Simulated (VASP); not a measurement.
# Mn (I-43m) in VASP: further runs

The runs below take Mn through single point, with BLYP.

All numbers are computed with VASP 6.6.1; they aren't measurements. Logs are shortened: lines on timing, memory, paths and dates and some standing lists are left out, and cuts for length are marked.

### 1 The cell of the first run

It takes space group I-43m (No. 217, cubic). The conventional cell has a = 8.740 Å, b = 8.740 Å, c = 8.740 Å, α = 90.00°, β = 90.00°, γ = 90.00°. Within 3.4 Å of Mn (site symmetry 3m) lie 16 Mn at 2.55 to 2.87 Å. Within 3.0 Å of Mn (site symmetry m) lie 13 Mn at 2.27 to 2.85 Å. Mn (site symmetry m) has 12 Mn at 2.19 to 2.87 Å within 2.9 Å. Within 3.6 Å of Mn (site symmetry -43m) lie 16 Mn at 2.72 to 2.74 Å.

### 2 Single point, BLYP, collinear spin, ferrimagnetic start

Input file INCAR:

```
SYSTEM = Mn
PREC     = Accurate       ! precision mode
ENCUT    = 520            ! plane-wave cutoff, eV
EDIFF    = 1E-6           ! SCF threshold, eV
ISMEAR   = -1             ! smearing method
SIGMA    = 0.05           ! smearing width, eV
LREAL    = Auto         
LASPH    = .TRUE.         ! aspherical terms in the spheres
NELM     = 150            ! most SCF steps
ALGO     = Normal         ! electronic algorithm
ISIF     = 2              ! what is computed and relaxed
LWAVE    = .FALSE.        ! write WAVECAR
LCHARG   = .TRUE.         ! write CHGCAR
ISPIN    = 2              ! spin polarisation
MAGMOM   = -2.5 -0.6 -0.6 0.6 0.6 0.6 -2.5 -0.6 -0.6 0.6 0.6 0.6 -2.5 -0.6 -0.6 0.6 0.6 0.6 3 -2.5 -0.6 -0.6 -0.6 -0.6 -0.6 -0.6 0.6 0.6 0.6 ! initial moments
LORBIT   = 11             ! projections on sites
LMAXMIX  = 4              ! l up to which the mixer works
GGA      = B5             ! functional
ALDAX    = 1.0          
AGGAX    = 1.0          
AGGAC    = 1.0          
ALDAC    = 0.0          
LELF     = .TRUE.         ! ELF
LVHAR    = .TRUE.       
NBANDS   = 212            ! bands
LUSENCCL = .FALSE.
```

Input file KPOINTS:

```
regular mesh
0
G
  3 3 3
  0 0 0
```

Input file POSCAR:

```
Mn
1.0
   -4.3698905541      4.3698905541      4.3698905541
    4.3698905541     -4.3698905541      4.3698905541
    4.3698905541      4.3698905541     -4.3698905541
Mn
29
Direct
    0.3614102322      0.0000000000      0.0000000000
    0.6129771483      0.3228136854      1.0000000000
    0.6129771483      1.0000000000      0.3228136854
    0.8041986470      0.6267083775      1.0000000000
    0.8041986470      1.0000000000      0.6267083775
    0.8225097305      0.1958013530      0.1958013530
    0.0000000000      0.3614102322      1.0000000000
    0.3228136854      0.6129771483      0.0000000000
    1.0000000000      0.6129771483      0.3228136854
    0.6267083775      0.8041986470      0.0000000000
    1.0000000000      0.8041986470      0.6267083775
    0.1958013530      0.8225097305      0.1958013530
    1.0000000000      1.0000000000      0.3614102322
    0.0000000000      0.3228136854      0.6129771483
    0.3228136854      0.0000000000      0.6129771483
    1.0000000000      0.6267083775      0.8041986470
    0.6267083775      1.0000000000      0.8041986470
    0.1958013530      0.1958013530      0.8225097305
    1.0000000000      1.0000000000      1.0000000000
    0.6385897678      0.6385897678      0.6385897678
    0.3870228517      0.3870228517      0.7098365370
    0.7098365370      0.3870228517      0.3870228517
    0.3870228517      0.7098365370      0.3870228517
    0.6771863146      0.6771863146      0.2901634630
    0.2901634630      0.6771863146      0.6771863146
    0.6771863146      0.2901634630      0.6771863146
    0.3732916225      0.3732916225      0.1774902695
    0.1774902695      0.3732916225      0.3732916225
    0.3732916225      0.1774902695      0.3732916225
```

Potentials or basis: VASP PAW PBE potentials, release 64 (Mn_pv).

The run is started by

```sh
$ cat potpaw_PBE.64/Mn_pv/POTCAR > POTCAR
$ mpirun -np 1 vasp_std > vasp.out
```

OUTCAR:

```text
SYSTEM = Mn
   PREC = Accurate
   ENCUT = 520
   EDIFF = 1E-6
   ISMEAR = -1
   LREAL = Auto
   LASPH = .TRUE.
   NELM = 150
   ISIF = 2
   ISPIN = 2
   LORBIT = 11
   GGA = B5

 ion  position               nearest neighbor table
   1  0.361  0.000  0.000-   2 2.55   3 2.55  25 2.55  12 2.65  16 2.65  18 2.65  11 2.65  27 2.65
                            29 2.65  19 2.74  22 2.85  15 2.85   8 2.85   6 2.87  10 2.87  17 2.87
   2  0.613  0.323  0.000-   4 2.27   6 2.46  17 2.46   1 2.55  15 2.60   9 2.60  22 2.60  26 2.60
                            24 2.60  21 2.60  18 2.64  27 2.64   7 2.85
   3  0.613  0.000  0.323-   5 2.27   6 2.46  10 2.46   1 2.55   8 2.60  14 2.60  22 2.60  24 2.60
                            26 2.60  23 2.60  12 2.64  29 2.64  13 2.85
   4  0.804  0.627  0.000-  10 2.19   2 2.27  12 2.42  16 2.42  26 2.46   9 2.46  21 2.64  24 2.64
                            20 2.65  13 2.65  19 2.72   7 2.87
   5  0.804  0.000  0.627-  17 2.19   3 2.27  11 2.42  18 2.42  24 2.46  14 2.46  23 2.64  26 2.64
                            20 2.65   7 2.65  19 2.72  13 2.87
   6  0.823  0.196  0.196-  28 2.19  22 2.27  10 2.42  17 2.42   2 2.46   3 2.46  14 2.64   9 2.64
                             7 2.65  13 2.65  19 2.72   1 2.87
   7  0.000  0.361  0.000-   8 2.55   9 2.55  26 2.55   6 2.65  17 2.65  18 2.65   5 2.65  27 2.65
                            28 2.65  19 2.74  23 2.85  14 2.85   2 2.85   4 2.87  16 2.87  12 2.87
   8  0.323  0.613  0.000-  10 2.27  12 2.46  16 2.46   7 2.55  14 2.60   3 2.60  23 2.60  25 2.60
                            24 2.60  21 2.60  18 2.64  27 2.64   1 2.85
   9  0.000  0.613  0.323-  11 2.27   4 2.46  12 2.46   7 2.55   2 2.60  15 2.60  23 2.60  24 2.60
[... 27 lines left out ...]
  23  0.387  0.710  0.387-  12 2.27  27 2.46  28 2.46  20 2.55  24 2.60  25 2.60   8 2.60   9 2.60
                            15 2.60   3 2.60  17 2.64   5 2.64   7 2.85
  24  0.677  0.677  0.290-  27 2.27  11 2.46   5 2.46  13 2.55  23 2.60  22 2.60   9 2.60   3 2.60
                             2 2.60   8 2.60  10 2.64   4 2.64  20 2.85
  25  0.290  0.677  0.677-  28 2.27  10 2.46  17 2.46   1 2.55  23 2.60  21 2.60   8 2.60  15 2.60
                             9 2.60  14 2.60  11 2.64  16 2.64  20 2.85
  26  0.677  0.290  0.677-  29 2.27   4 2.46  16 2.46   7 2.55  22 2.60  21 2.60   2 2.60  14 2.60
                             3 2.60  15 2.60  17 2.64   5 2.64  20 2.85
  27  0.373  0.373  0.177-  18 2.19  24 2.27  28 2.42  29 2.42  23 2.46  22 2.46   2 2.64   8 2.64
                             7 2.65   1 2.65  19 2.72  20 2.87
  28  0.177  0.373  0.373-   6 2.19  25 2.27  27 2.42  29 2.42  23 2.46  21 2.46  14 2.64   9 2.64
                             7 2.65  13 2.65  19 2.72  20 2.87
  29  0.373  0.177  0.373-  12 2.19  26 2.27  27 2.42  28 2.42  22 2.46  21 2.46  15 2.64   3 2.64
                             1 2.65  13 2.65  19 2.72  20 2.87

  LATTYP: Found a body centered cubic cell.
 ALAT       =     8.7397811082

  Lattice vectors:

 A1 = (  -4.3698905541,   4.3698905541,   4.3698905541)
 A2 = (   4.3698905541,  -4.3698905541,   4.3698905541)
 A3 = (   4.3698905541,   4.3698905541,  -4.3698905541)

Analysis of symmetry for initial positions (statically):
=====================================================================
 Subroutine PRICEL returns:
 Original cell was already a primitive cell.

 Routine SETGRP: Setting up the symmetry group for a
 body centered cubic supercell.

 Subroutine GETGRP returns: Found 24 space group operations
 (whereof 24 operations were pure point group operations)
 out of a pool of 48 trial point group operations.

The static configuration has the point symmetry T_d .

Analysis of symmetry for dynamics (positions and initial velocities):
=====================================================================
 Subroutine PRICEL returns:
 Original cell was already a primitive cell.

 Routine SETGRP: Setting up the symmetry group for a
 body centered cubic supercell.

 Subroutine GETGRP returns: Found 24 space group operations
 (whereof 24 operations were pure point group operations)
 out of a pool of 48 trial point group operations.

The dynamic configuration has the point symmetry T_d .

Analysis of structural, dynamic, and magnetic symmetry:
=====================================================================
 Subroutine PRICEL returns:
 Original cell was already a primitive cell.

 Routine SETGRP: Setting up the symmetry group for a
 body centered cubic supercell.

 Subroutine GETGRP returns: Found 24 space group operations
 (whereof 24 operations were pure point group operations)
 out of a pool of 48 trial point group operations.

The overall configuration has the point symmetry T_d .

 Subroutine INISYM returns: Found 24 space group operations
 (whereof 24 operations are pure point group operations),
 and found     1 'primitive' translations

----------------------------------------------------------------------------------------
[... 123 lines left out ...]
   LASPH  =      T    aspherical Exc in radial PAW
   ENCUT  =  520.0 eV  38.22 Ry    6.18 a.u.  14.07 14.07 14.07*2*pi/ulx,y,z
   NELM   =    150;   NELMIN=  2; NELMDL= -5     # of ELM steps
   EDIFF  = 0.1E-05   stopping-criterion for ELM
   LREAL  =      T    real-space projection
   EDIFFG = 0.1E-04   stopping-criterion for IOM
   NSW    =      0    number of steps for IOM
   IBRION =     -1    ionic relax: 0-MD 1-quasi-New 2-CG
   NFREE  =      0    steps in history (QN), initial steepest desc. (CG)
   ISIF   =      2    stress and relaxation
   ISYM   =      2    0-nonsym 1-usesym 2-fastsym
   POTIM  = 0.5000    time-step for ionic-motion
   TEBEG  =    0.0;   TEEND  =   0.0 temperature during run
   PSTRESS=    0.0 pullay stress
   NELECT =     377.0000    total number of electrons
   NUPDOWN=      -1.0000    fix difference up-down
   EMIN   =  10.00;   EMAX   =-10.00  energy-range for DOS
   EFERMI =   0.00;   METHOD = LEGACY
   ISMEAR =    -1;   SIGMA  =   0.05  broadening in eV -4-tet -1-fermi 0-gaus
   EFERMI_NEDOS =   21; number of points for ismear=-14 and -15
   IALGO  =     38    algorithm
   IMIX   =      4    mixing-type and parameters
     AMIX     =   0.40;   BMIX     =  1.00
     AMIX_MAG =   1.60;   BMIX_MAG =  1.00
  volume/ion in A,a.u.               =      11.51        77.67
  Fermi-wavevector in a.u.,A,eV,Ry     =   1.704897  3.221788 39.547681  2.906673
  Thomas-Fermi vector in A             =   2.784216
   LORBIT       =     11    0 simple, 1 ext, 2 COOP (PROOUT), +10 PAW based schemes
   GGA     = B5    functional components
   LHFCALC =     F    Hartree Fock is set to
   AEXX    =    0.0000 exact exchange contribution
   IVDW    =     0    specifies the selected vdW correction
   LEPSILON=     F    determine dielectric tensor
   LRPA    =     F    only Hartree local field effects (RPA)
 spin polarized calculation
  energy-cutoff  :      520.00
  volume of cell :      333.79
 maximum number of plane-waves:      9016
   NGX = 29   NGY = 29   NGZ = 29

 number of electron     377.0000177 magnetization       0.0043761

 number of electron     377.0000177 magnetization      -0.0015360

 Free energy of the ion-electron system (eV)
  ---------------------------------------------------
  ext. energy  EPLUGINS =         0.00000000
  ---------------------------------------------------
  free energy    TOTEN  =      -226.83663179 eV

  energy without entropy =     -226.50992300  energy(sigma->0) =     -226.67327739

 E-fermi :  10.0593     XC(G=0): -13.0172

 val. band max:       10.0337533212   @ k =   0.3333   0.3333   0.0000
 cond. band min:      10.0767359725   @ k =   0.0000   0.0000   0.0000
 fundamental gap:      0.0429826513
 Fermi energy:        10.0593146112

 spin component 1

 k-point     1 :       0.0000    0.0000    0.0000
  band No.  band energies     occupation
      1     -38.2499      1.00000
      2     -38.2043      1.00000
      3     -38.2043      1.00000
      4     -38.1692      1.00000
      5     -38.1692      1.00000
      6     -38.1692      1.00000
[... 801 lines left out ...]
    199      10.4471      0.00043
    200      10.4471      0.00043
 Fermi energy:        10.0593146112

 spin component 2

 k-point     1 :       0.0000    0.0000    0.0000
  band No.  band energies     occupation
      1     -38.2499      1.00000
      2     -38.2043      1.00000
      3     -38.2043      1.00000
      4     -38.1693      1.00000
      5     -38.1693      1.00000
      6     -38.1693      1.00000
[... 801 lines left out ...]
    199      10.4470      0.00043
    200      10.4470      0.00043
 [bands above 200 left out]

------------------------ aborting loop because EDIFF is reached ----------------------------------------

  FORCE on cell =-STRESS in cart. coord.  units (eV):
  Direction    XX          YY          ZZ          XY          YZ          ZX
  --------------------------------------------------------------------------------------
  -------------------------------------------------------------------------------------
  Total      -11.3359628    -11.3359628    -11.3359628     -0.0000000      0.0000000      0.0000000
  in kB      -54.4123300    -54.4123300    -54.4123300     -0.0000000      0.0000000      0.0000000
  external PRESSURE =     -54.4123300 kB  Pullay stress =       0.0000000 kB

 VOLUME and BASIS-vectors are now :
 -----------------------------------------------------------------------------
  energy-cutoff  :      520.00
  volume of cell :      333.79
      direct lattice vectors                 reciprocal lattice vectors
    -4.369890554  4.369890554  4.369890554     0.000000000  0.114419342  0.114419342
     4.369890554 -4.369890554  4.369890554     0.114419342  0.000000000  0.114419342
     4.369890554  4.369890554 -4.369890554     0.114419342  0.114419342  0.000000000

 POSITION                                       TOTAL-FORCE (eV/Angst)
 -----------------------------------------------------------------------------------
     -1.57932      1.57932      1.57932         0.163584     -0.163584     -0.163584
     -1.26798      1.26798      4.08930        -0.048679      0.048679     -0.274272
     -1.26798      4.08930      1.26798        -0.048679     -0.274272      0.048679
     -0.77561      0.77561      6.25291         0.026478     -0.026478      0.353278
     -0.77561      6.25291      0.77561         0.026478      0.353278     -0.026478
     -1.88302      3.59428      3.59428        -0.353278      0.026478      0.026478
[... 21 lines left out ...]
      2.48687      0.77561      0.77561        -0.353278     -0.026478     -0.026478
      0.77561      2.48687      0.77561        -0.026478     -0.353278     -0.026478
 -----------------------------------------------------------------------------------
    total drift:                               -0.000001     -0.000001     -0.000002

  FREE ENERGIE OF THE ION-ELECTRON SYSTEM (eV)
  ---------------------------------------------------
  free  energy   TOTEN  =      -226.8366317923 eV

  energy  without entropy=     -226.5099229958  energy(sigma->0) =     -226.67327739

 total charge

# of ion       s       p       d       tot
------------------------------------------
    1        0.353   6.305   5.081  11.740
    2        0.400   6.364   5.155  11.920
    3        0.400   6.364   5.155  11.920
    4        0.426   6.394   5.210  12.030
    5        0.426   6.394   5.210  12.030
    6        0.426   6.394   5.210  12.030
[... 21 lines left out ...]
   28        0.426   6.394   5.210  12.030
   29        0.426   6.394   5.210  12.030
--------------------------------------------------
tot         11.675 184.607 149.755 346.037

 magnetization (x)

# of ion       s       p       d       tot
------------------------------------------
    1       -0.000   0.000  -0.000  -0.000
    2       -0.000   0.000  -0.000  -0.000
    3       -0.000   0.000  -0.000  -0.000
    4        0.000   0.000  -0.000  -0.000
    5        0.000   0.000  -0.000  -0.000
    6        0.000   0.000  -0.000  -0.000
[... 21 lines left out ...]
   28        0.000   0.000  -0.000  -0.000
   29        0.000   0.000  -0.000  -0.000
--------------------------------------------------
tot          0.000   0.000  -0.001  -0.001
```

It took 10 min on 1 × NVIDIA H100 80GB with 1 thread of AMD EPYC 7R13 (Zen 3), shared host; peak memory 1.7 GiB.

What came out:

```
Free energy                                           : -226.8366 eV
Pressure                                              : -5.4 GPa
Largest force                                         : 0.355 eV/Å
Net moment                                            : 0.00 μB per cell
Valence electrons inside the program's atomic spheres : Mn 11.74, 11.92, 12.03, 11.68 (each value once)
```

Forces in eV/Å, atoms in the order of the input:
```
Mn   0.164 -0.164 -0.164
Mn  -0.049  0.049 -0.274
Mn  -0.049 -0.274  0.049
Mn   0.026 -0.026  0.353
Mn   0.026  0.353 -0.026
Mn  -0.353  0.026  0.026
Mn  -0.164  0.164 -0.164
Mn   0.049 -0.049 -0.274
Mn  -0.274 -0.049  0.049
Mn  -0.026  0.026  0.353
Mn   0.353  0.026 -0.026
Mn   0.026 -0.353  0.026
Mn  -0.164 -0.164  0.164
Mn  -0.274  0.049 -0.049
Mn   0.049 -0.274 -0.049
Mn   0.353 -0.026  0.026
Mn  -0.026  0.353  0.026
Mn   0.026  0.026 -0.353
Mn   0.000  0.000  0.000
Mn   0.164  0.164  0.164
Mn  -0.049 -0.049  0.274
Mn   0.274 -0.049 -0.049
Mn  -0.049  0.274 -0.049
Mn   0.049  0.049  0.274
Mn   0.274  0.049  0.049
Mn   0.049  0.274  0.049
Mn  -0.026 -0.026 -0.353
Mn  -0.353 -0.026 -0.026
Mn  -0.026 -0.353 -0.026
```

Levels at points of the mesh, in eV from the Fermi level:
Spin up:
| k point | band 185 | band 186 | band 187 | band 188 | band 189 | band 190 | band 191 | band 192 |
| --- | --- | --- | --- | --- | --- | --- | --- | --- |
| (0.00, 0.00, 0.00) | -0.19 | -0.19 | -0.19 | -0.19 | -0.19 | -0.19 | 0.02 | 0.02 |
Spin down:
```tsv
k point	band 186	band 187	band 188	band 189	band 190	band 191
(0.00, 0.00, 0.00)	-0.19	-0.19	-0.19	-0.19	-0.19	0.02
```

Caveat: the cell stands under tension; the moments typed at the start vanished in this run; the PAW data sets were made with another functional, which shifts forces and pressure a little.

[end of part 1 of 2]
